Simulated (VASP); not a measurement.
# CaMg2O3 (P6/mmm) in VASP: relaxation of cell and atoms with PBE

Aim: the relaxation of cell and atoms of CaMg2O3 with PBE.

All numbers are computed with VASP 6.6.1; they aren't measurements. Logs are shortened: lines on timing, memory, paths and dates and some standing lists are left out, and cuts for length are marked.

## Step 1: The cell of the first run

It takes space group P6/mmm (No. 191, hexagonal). Conventional cell: a = 4.436 Å, b = 4.436 Å, c = 9.644 Å, α = 90.00°, β = 90.00°, γ = 120.00°. Ca (site symmetry 6/mmm) has 6 O at 2.22 Å within 2.9 Å. Within 4.1 Å of Mg (site symmetry 6mm) lie 1 Mg at 3.14 Å and 1 Ca at 3.25 Å and 6 O at 3.94 Å. Within 2.9 Å of O (site symmetry mmm) lie 4 O at 2.22 Å and 2 Ca at 2.22 Å.

The cell was generated, and may not be a known phase.

## Step 2: Relaxation of cell and atoms, PBE

Contents of INCAR:

```
SYSTEM = CaMg2O3
ALGO = Normal
EDIFF = 1E-6
EDIFFG = -0.01
ENCUT = 600
GGA = PE
IBRION = 2
ISIF = 3
ISMEAR = 0
LASPH = .TRUE.
LCHARG = .FALSE.
LREAL = .FALSE.
LWAVE = .FALSE.
NELM = 60
NSW = 100
PREC = Accurate
SIGMA = 0.1
```

Contents of KPOINTS:

```
k-points
0
G
  12 12 4
  0 0 0
```

Contents of POSCAR:

```
CaMg2O3
1.0
    4.4363496393      0.0000000000      0.0000000000
   -2.2181748197      3.8419914877      0.0000000000
    0.0000000000      0.0000000000      9.6442593855
Ca Mg O
1 2 3
Direct
    0.0000000000      0.0000000000      0.5000000000
    0.0000000000      0.0000000000      0.8373781675
    0.0000000000      0.0000000000      0.1626218325
    0.5000000000      0.0000000000      0.5000000000
    0.0000000000      0.5000000000      0.5000000000
    0.5000000000      0.5000000000      0.5000000000
```

Potentials or basis: VASP PAW PBE potentials, release 64 (Ca_sv, Mg, O).

Command:

```bash
$ cat potpaw_PBE.64/Ca_sv/POTCAR potpaw_PBE.64/Mg/POTCAR potpaw_PBE.64/O/POTCAR > POTCAR
$ mpirun -np 1 vasp_std > vasp.out
```

OUTCAR:

```text
SYSTEM = CaMg2O3
   EDIFF = 1E-6
   EDIFFG = -0.01
   ENCUT = 600
   GGA = PE
   IBRION = 2
   ISIF = 3
   ISMEAR = 0
   LASPH = .TRUE.
   LREAL = .FALSE.
   NELM = 60
   NSW = 100
   PREC = Accurate

 ion  position               nearest neighbor table
   1  0.000  0.000  0.500-   6 2.22   6 2.22   4 2.22   4 2.22   5 2.22   5 2.22   2 3.25   3 3.25

   2  0.000  0.000  0.837-   3 3.14   1 3.25
   3  0.000  0.000  0.163-   2 3.14   1 3.25
   4  0.500  0.000  0.500-   1 2.22   1 2.22
   5  0.000  0.500  0.500-   1 2.22   1 2.22
   6  0.500  0.500  0.500-   1 2.22   1 2.22

  LATTYP: Found a hexagonal cell.
 ALAT       =     4.4363496393
 C/A-ratio  =     2.1739177859

  Lattice vectors:

 A1 = (   4.4363496393,   0.0000000000,   0.0000000000)
 A2 = (  -2.2181748197,   3.8419914877,   0.0000000000)
 A3 = (   0.0000000000,   0.0000000000,   9.6442593855)

Analysis of symmetry for initial positions (statically):
=====================================================================
 Subroutine PRICEL returns:
 Original cell was already a primitive cell.

 Routine SETGRP: Setting up the symmetry group for a
 hexagonal supercell.

 Subroutine GETGRP returns: Found 24 space group operations
 (whereof 24 operations were pure point group operations)
 out of a pool of 24 trial point group operations.

The static configuration has the point symmetry D_6h.

Analysis of symmetry for dynamics (positions and initial velocities):
=====================================================================
 Subroutine PRICEL returns:
 Original cell was already a primitive cell.

 Routine SETGRP: Setting up the symmetry group for a
 hexagonal supercell.

 Subroutine GETGRP returns: Found 24 space group operations
 (whereof 24 operations were pure point group operations)
 out of a pool of 24 trial point group operations.

The dynamic configuration has the point symmetry D_6h.

 Subroutine INISYM returns: Found 24 space group operations
 (whereof 24 operations are pure point group operations),
 and found     1 'primitive' translations

----------------------------------------------------------------------------------------

                                     Primitive cell

  volume of cell :     164.3808

  direct lattice vectors                    reciprocal lattice vectors
     4.436349639  0.000000000  0.000000000     0.225410547  0.130140840  0.000000000
    -2.218174820  3.841991488  0.000000000     0.000000000  0.260281680  0.000000000
     0.000000000  0.000000000  9.644259385     0.000000000  0.000000000  0.103688626

  length of vectors
     4.436349639  4.436349639  9.644259385     0.260281680  0.260281680  0.103688626

  position of ions in fractional coordinates (direct lattice)
     0.000000000  0.000000000  0.500000000
     0.000000000  0.000000000  0.837378167
     0.000000000  0.000000000  0.162621833
     0.500000000  0.000000000  0.500000000
     0.000000000  0.500000000  0.500000000
     0.500000000  0.500000000  0.500000000

  ion indices of the primitive-cell ions
   primitive index   ion index
                 1           1
                 2           2
                 3           3
                 4           4
                 5           5
                 6           6

----------------------------------------------------------------------------------------

 KPOINTS: k-points

Automatic generation of k-mesh.
 Grid dimensions read from file:
 generate k-points for:   12   12    4

 Generating k-lattice:

  Cartesian coordinates                     Fractional coordinates (reciprocal lattice)
     0.018784212  0.010845070  0.000000000     0.083333333  0.000000000  0.000000000
     0.000000000  0.021690140  0.000000000     0.000000000  0.083333333  0.000000000
     0.000000000  0.000000000  0.025922156     0.000000000  0.000000000  0.250000000

  Length of vectors
     0.021690140  0.021690140  0.025922156

  Shift w.r.t. Gamma in fractional coordinates (k-lattice)
     0.000000000  0.000000000  0.000000000

 Subroutine IBZKPT returns following result:
 ===========================================

 Found     57 irreducible k-points:

 Following reciprocal coordinates:
            Coordinates               Weight
  0.000000  0.000000  0.000000      1.000000
  0.083333  0.000000  0.000000      6.000000
  0.166667  0.000000  0.000000      6.000000
  0.250000  0.000000  0.000000      6.000000
  0.333333 -0.000000  0.000000      6.000000
  0.416667 -0.000000  0.000000      6.000000
[... 16 lines left out ...]
  0.250000  0.000000  0.250000     12.000000
  0.333333 -0.000000  0.250000     12.000000
 [... further k-points ...]
   k-points           NKPTS =     57   k-points in BZ     NKDIM =     57   number of bands    NBANDS=     20
   number of dos      NEDOS =    301   number of ions     NIONS =      6
   total plane-waves  NPLWV = 103680
   dimension x,y,z NGX =    36 NGY =   36 NGZ =   80
   dimension x,y,z NGXF=    72 NGYF=   72 NGZF=  160
   ions per type =               1   2   3
   NGX,Y,Z   is equivalent  to a cutoff of  13.49, 13.49, 13.79 a.u.
   NGXF,Y,Z  is equivalent  to a cutoff of  26.98, 26.98, 27.58 a.u.
 SYSTEM =  CaMg2O3
   PREC   = accura    normal or accurate (medium, high low for compatibility)
   ISTART =      0    job   : 0-new  1-cont  2-samecut
   ICHARG =      2    charge: 1-file 2-atom 10-const
   ISPIN  =      1    spin polarized calculation?
   LNONCOLLINEAR =      F non collinear calculations
   LSORBIT =      F    spin-orbit coupling
   LASPH  =      T    aspherical Exc in radial PAW
   ENCUT  =  600.0 eV  44.10 Ry    6.64 a.u.   8.86  8.86 19.26*2*pi/ulx,y,z
   NELM   =     60;   NELMIN=  2; NELMDL= -5     # of ELM steps
   EDIFF  = 0.1E-05   stopping-criterion for ELM
   LREAL  =      F    real-space projection
   EDIFFG = -.1E-01   stopping-criterion for IOM
   NSW    =    100    number of steps for IOM
   IBRION =      2    ionic relax: 0-MD 1-quasi-New 2-CG
   NFREE  =      1    steps in history (QN), initial steepest desc. (CG)
   ISIF   =      3    stress and relaxation
   ISYM   =      2    0-nonsym 1-usesym 2-fastsym
   POTIM  = 0.5000    time-step for ionic-motion
   TEBEG  =    0.0;   TEEND  =   0.0 temperature during run
   PSTRESS=    0.0 pullay stress
   NELECT =      32.0000    total number of electrons
   NUPDOWN=      -1.0000    fix difference up-down
   EMIN   =  10.00;   EMAX   =-10.00  energy-range for DOS
   EFERMI =   0.00;   METHOD = LEGACY
   ISMEAR =     0;   SIGMA  =   0.10  broadening in eV -4-tet -1-fermi 0-gaus
   EFERMI_NEDOS =   21; number of points for ismear=-14 and -15
   IALGO  =     38    algorithm
   IMIX   =      4    mixing-type and parameters
     AMIX     =   0.40;   BMIX     =  1.00
     AMIX_MAG =   1.60;   BMIX_MAG =  1.00
  volume/ion in A,a.u.               =      27.40       184.88
  Fermi-wavevector in a.u.,A,eV,Ry     =   0.948800  1.792971 12.248245  0.900221
  Thomas-Fermi vector in A             =   2.077022
   LORBIT       =      0    0 simple, 1 ext, 2 COOP (PROOUT), +10 PAW based schemes
   GGA     = PE    functional components
   LHFCALC =     F    Hartree Fock is set to
   AEXX    =    0.0000 exact exchange contribution
   IVDW    =     0    specifies the selected vdW correction
   LEPSILON=     F    determine dielectric tensor
   LRPA    =     F    only Hartree local field effects (RPA)
 conjugate gradient relaxation of ions
 non-spin polarized calculation
 Gauss-broadening in eV      SIGMA  =   0.10
  energy-cutoff  :      600.00
  volume of cell :      164.38
 maximum number of plane-waves:      5517
 NGX is ok and might be reduce to    36

--------------------------------------- Ionic step        1  -------------------------------------------

 number of electron      31.9999999 magnetization

 Free energy of the ion-electron system (eV)
  ---------------------------------------------------
  ext. energy  EPLUGINS =         0.00000000
  ---------------------------------------------------
  free energy    TOTEN  =       -19.14117368 eV

  energy without entropy =      -19.11716127  energy(sigma->0) =      -19.12916747

------------------------ aborting loop because EDIFF is reached ----------------------------------------

  FORCE on cell =-STRESS in cart. coord.  units (eV):
  Direction    XX          YY          ZZ          XY          YZ          ZX
  --------------------------------------------------------------------------------------
  -------------------------------------------------------------------------------------
  Total        0.4422366      0.4422366      0.4502843     -0.0000000     -0.0000000      0.0000000
  in kB        4.3103671      4.3103671      4.3888060     -0.0000000     -0.0000000      0.0000000
  external PRESSURE =       4.3365134 kB  Pullay stress =       0.0000000 kB
[... 265 lines left out ...]
  energy  without entropy=      -19.1254449466  energy(sigma->0) =      -19.13620811

--------------------------------------- Ionic step        8  -------------------------------------------

 number of electron      31.9999989 magnetization

 Free energy of the ion-electron system (eV)
  ---------------------------------------------------
  ext. energy  EPLUGINS =         0.00000000
  ---------------------------------------------------
  free energy    TOTEN  =       -19.14823006 eV

  energy without entropy =      -19.12600255  energy(sigma->0) =      -19.13711631

 E-fermi :  -0.3564     XC(G=0):  -6.9976

 val. band max:       -0.3654298103   @ k =   0.3333   0.0833   0.5000
 cond. band min:      -0.3492801049   @ k =   0.2500   0.2500   0.0000
 fundamental gap:      0.0161497054
 Fermi energy:        -0.3563816730

 k-point     1 :       0.0000    0.0000    0.0000
  band No.  band energies     occupation
      1     -37.8592      2.00000
      2     -19.2572      2.00000
      3     -19.0125      2.00000
      4     -19.0125      2.00000
      5     -18.1700      2.00000
      6     -15.6784      2.00000
[... 12 lines left out ...]
     19       1.6447      0.00000
[... 513 lines left out ...]
      4     -19.2108      2.00000
      5     -17.0067      2.00000
      6     -15.9006      2.00000
[... 12 lines left out ...]
     19       1.3821      0.00000
     20       1.5031      0.00000

 [... further k-points ...]

------------------------ aborting loop because EDIFF is reached ----------------------------------------

  FORCE on cell =-STRESS in cart. coord.  units (eV):
  Direction    XX          YY          ZZ          XY          YZ          ZX
  --------------------------------------------------------------------------------------
  -------------------------------------------------------------------------------------
  Total        0.0395491      0.0395491      0.0160624     -0.0000000      0.0000000      0.0000000
  in kB        0.3746296      0.3746296      0.1521513     -0.0000000      0.0000000      0.0000000
  external PRESSURE =       0.3004702 kB  Pullay stress =       0.0000000 kB
[... 21 lines left out ...]
  FREE ENERGIE OF THE ION-ELECTRON SYSTEM (eV)
  ---------------------------------------------------
  free  energy   TOTEN  =       -19.1482300612 eV

  energy  without entropy=      -19.1260025495  energy(sigma->0) =      -19.13711631

 reached required accuracy - stopping structural energy minimisation
```

Run time: 21 min. Hardware: 1 thread of Intel Xeon Platinum 8175M at 2.50GHz (Skylake/Cascade Lake), shared host; peak memory 0.51 GiB.

Results:

| Item | Value |
| --- | --- |
| Free energy | -19.1482 eV |
| Relaxed volume | 28.19 Å³/atom |
| Relaxed cell | a = 4.451 Å, b = 4.451 Å, c = 9.858 Å, α = 90.00°, β = 90.00°, γ = 120.00° |
| Space group after relaxing (to 0.1 Å) | P6/mmm (No. 191) |
| Energy gained by relaxing | 1.2 meV/atom |
| Ionic steps | 8 |
| Pressure after relaxing | 0.0 GPa |
| Largest force after relaxing | 0.008 eV/Å |
| Band gap on the k mesh | zero (bands 16 and 17 overlap by 1.03 eV) |

Forces in eV/Å, atoms in the order of the input:
```
Ca   0.000  0.000  0.000
Mg   0.000  0.000 -0.008
Mg   0.000  0.000  0.008
O    0.000  0.000  0.000
O    0.000  0.000  0.000
O    0.000  0.000  0.000
```

The path:
```
step  energy change (eV)  largest force (eV/Å)  pressure (GPa)  volume (Å³)
   1              0.0000                0.0636            0.43       164.38
   2             -0.0028                0.0639            0.08       166.15
   3             -0.0030                0.0639            0.00       166.74
   4             -0.0030                0.0638           -0.07       166.96
   5             -0.0047                0.0507           -0.04       167.47
   6             -0.0066                0.0249           -0.01       168.46
   7             -0.0058                0.0239            0.04       170.44
   8             -0.0071                0.0078            0.03       169.14
```

Final structure:
```
Ca Mg O
1.0
     4.45094    0.00000    0.00000
    -2.22547    3.85463    0.00000
     0.00000    0.00000    9.85848
Ca Mg O
1 2 3
Direct
  0.00000 0.00000 0.50000
  0.00000 0.00000 0.83480
  0.00000 0.00000 0.16520
  0.50000 0.00000 0.50000
  0.00000 0.50000 0.50000
  0.50000 0.50000 0.50000
```

Levels at points of the mesh, in eV from the Fermi level:
| k point | band 12 | band 13 | band 14 | band 15 | band 16 | band 17 | band 18 | band 19 | band 20 |
| --- | --- | --- | --- | --- | --- | --- | --- | --- | --- |
| (0.00, 0.00, 0.00) | -2.37 | -1.16 | -0.31 | -0.31 | 0.71 | 0.72 | 2.00 | 2.00 | 4.87 |
| (0.50, 0.00, 0.00) | -1.71 | -1.39 | -0.98 | -0.96 | -0.50 | -0.04 | 0.27 | 1.66 | 1.75 |
| (0.00, 0.00, 0.50) | -2.37 | -1.86 | -0.31 | -0.31 | 0.71 | 1.65 | 2.00 | 2.00 | 3.41 |
| (0.50, 0.00, 0.50) | -1.80 | -1.14 | -0.98 | -0.96 | -0.50 | -0.16 | 0.08 | 1.50 | 1.66 |
